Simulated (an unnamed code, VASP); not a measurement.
# Ge: VASP beside the unnamed code

POSCAR

```
Ge
1.0
    0.0000000000      2.8857400000      5.1156650000
    2.6304970000      0.0000000000      5.1156650000
    2.6304970000      2.8857400000      0.0000000000
Ge
4
Direct
    0.7264900000      0.2735100000      0.7264900000
    0.2735100000      0.7264900000      0.2735100000
    0.2181330000      0.2181330000      0.7818670000
    0.7818670000      0.7818670000      0.2181330000
```

Contents of INCAR.step1:

```
SYSTEM = Ge
PREC = Accurate
ENCUT = 520
ISMEAR = -1
SIGMA = 0.05
LREAL = .FALSE.
LASPH = .TRUE.
NELM = 80
NBANDS = 36
GGA = PE
ALGO = Normal
EDIFF = 1E-4
LWAVE = .TRUE.
LCHARG = .FALSE.
```

The input INCAR.step2:

```
SYSTEM = Ge
PREC = Accurate
ENCUT = 520
EDIFF = 1E-6
ISMEAR = -1
SIGMA = 0.05
LREAL = .FALSE.
LASPH = .TRUE.
NELM = 80
ALGO = Normal
ISIF = 2
LWAVE = .FALSE.
LCHARG = .FALSE.
METAGGA = R2SCAN
LMIXTAU = .TRUE.
NBANDS = 36
ISTART = 1
```

KPOINTS

```
Automatic mesh
0
G
  7 7 7
  0 0 0
```

input.yaml

```yaml
crystal:
  lattice:
    - [0.0, 2.88574, 5.115665]
    - [2.630497, 0.0, 5.115665]
    - [2.630497, 2.88574, 0.0]
  atoms:
    - { symbol: Ge, position: [0.72649, 0.27351, 0.72649] }
    - { symbol: Ge, position: [0.27351, 0.72649, 0.27351] }
    - { symbol: Ge, position: [0.218133, 0.218133, 0.781867] }
    - { symbol: Ge, position: [0.781867, 0.781867, 0.218133] }
hamiltonian:
  xc: r2scan
  pseudopotentials: { kind: paw }
kpoints:
  mp_grid: { grid: [7, 7, 7] }
scf:
  occupations: { method: fermi_dirac, width: 0.05 }
output:
  forces: true
  stress: true
  eigenvalues: true
  write_density: true
  write_potential: true
  elf: true
  volumetric_format: npy
```

Alike in both runs: task single point; functional r2SCAN; k mesh 7 × 7 × 7; occupations fermi-dirac, width 0.05 eV; no spin polarisation.

|  | VASP | unnamed code |
| --- | --- | --- |
| version | VASP 6.6.1 | unnamed code |
| potentials or method | VASP PAW PBE potentials, release 64 (Ge_d) | unnamed-code PAW |
| plane-wave cutoff (eV) | 520 | 500 |
| valence electrons in the cell | 56 | 56 |

The unnamed code gave:

| Quantity | Value |
| --- | --- |
| gap on the k mesh at the Fermi level (eV) | none |
| pressure (GPa) | -2.4 |
| traceless stress, the component that is largest in VASP (GPa) | -0.81 |
| rms of the force components (eV/Å) | 0.022 |

Which values does VASP return?

gap on the k mesh at the Fermi level (eV): none; pressure (GPa): -2.5; traceless stress, the component that is largest in VASP (GPa): -0.79; rms of the force components (eV/Å): 0.020.

VASP's potentials were made for PBE, not for r2SCAN. Atom by atom the forces differ by 0.002 eV/Å (rms over components). A gap of «none» marks a metal or a gap that the smearing closes.

How long it took:

- unnamed code: 28 s of wall time on 2 threads of an Arm Neoverse N1, started by `dft run input.yaml --threads 2 --pin off --max-ram 5632MiB --backend cpu --events-out ev --progress --plain --runs-dir out`.

Each time is that of a single run on a host shared with other jobs, which can slow it. A run may also have computed things that aren't shown. The unnamed code was a development build. These times show the scale of the cost.
